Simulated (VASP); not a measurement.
Here is a VASP 6.6.1 calculation.

File INCAR:

```
SYSTEM = Bi
AGGAC = 1.0 ; AGGAX = 1.0
ALDAC = 0.0 ; ALDAX = 1.0
ALGO = Normal ; EDIFF = 1E-7
ENCUT = 520 ; GGA = B5
ISIF = 2 ; ISMEAR = -1
LASPH = .TRUE. ; LCHARG = .TRUE.
LELF = .TRUE. ; LREAL = .FALSE.
LVHAR = .TRUE. ; LWAVE = .FALSE.
NBANDS = 22 ; NELM = 80
PREC = Accurate ; SIGMA = 0.1
```

Contents of KPOINTS:

```
k-points
0
G
  11 11 6
  0 0 0
```

File POSCAR:

```
Bi
1.0
    3.7212082126      0.0000000000      0.0000000000
   -1.8606041063      3.2226608449      0.0000000000
    0.0000000000      0.0000000000      6.1761054647
Bi
2
Direct
    0.3333333333      0.6666666667      0.2500000000
    0.6666666667      0.3333333333      0.7500000000
```

Potentials or basis: VASP PAW PBE potentials, release 64 (Bi_d).

The run is started by

```sh
$ cat potpaw_PBE.64/Bi_d/POTCAR > POTCAR
$ mpirun -np 1 vasp_std > vasp.out
```

Task: Predict the band gap on the k mesh.

Result: Zero (bands 15 and 16 overlap by 5.09 eV).

Task: Predict the pressure.

Result: -2.6 GPa.

Stress tensor (GPa, compression positive):
```
-2.82  0.00  0.00
 0.00 -2.82  0.00
 0.00  0.00 -2.17
```

Caveat: the PAW data sets were made with another functional, which shifts forces and pressure a little; spin-orbit coupling is left out, which moves the levels of the heavy elements.

The BLYP single point behind this (2 atoms in its input) took 40 s (wall time) on one MPI rank of Intel Xeon 6975P-C (Granite Rapids). The host was shared with other jobs.
